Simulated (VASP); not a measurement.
**SnSO: single point with PBEsol**

The system is SnSO, a slab with vacuum.

```
Sn O S
1.0
     3.42727    0.00000    0.00000
    -1.71363    2.96810    0.00000
     0.00000    0.00000   29.11079
Sn O S
1 1 1
Cartesian
  0.0000 0.0000 9.2000
  0.0000 1.9787 10.1210
  1.7136 0.9894 7.6789
```

```
Program                : VASP 6.6.1
Task                   : single point
Functional             : PBEsol
Potentials or basis    : VASP PAW PBE potentials, release 64 (Sn_d, O, S)
Cutoff                 : 520 eV
k mesh                 : 6 × 6 × 1
Occupations            : gaussian, width 0.01 eV
Spin                   : no spin polarisation
Dipole correction      : yes
Further INCAR settings : ALGO = Normal; EDIFF = 1e-06; NBANDS = 20; NELMDL = -8
```

- Largest force: 0.168 eV/Å
- Band gap on the k mesh: 0.81 eV

Forces in eV/Å, atoms in the order of the input:
```
Sn   0.000  0.000 -0.109
O    0.000  0.000  0.168
S    0.000  0.000 -0.059
```

Levels at points of the mesh, in eV from the valence-band top:
```
           k point  band 9  band 10  band 11  band 12  band 13  band 14  band 15  band 16  band 17  band 18
(0.00, 0.00, 0.00)   -2.87    -2.87    -1.79     0.00     0.00     0.81     4.64     5.93     6.09     6.40
(0.50, 0.00, 0.00)   -5.30    -3.98    -2.60    -1.28    -0.73     1.82     4.84     6.72     7.15     8.15
```

Run time: 2 min on 1 thread of Intel Xeon 8481C, with other jobs on the host, peak memory 0.44 GiB.

Caveat: the PAW data sets were made with another functional, which shifts forces and pressure a little; spin-orbit coupling is left out, which moves the levels of the heavy elements.
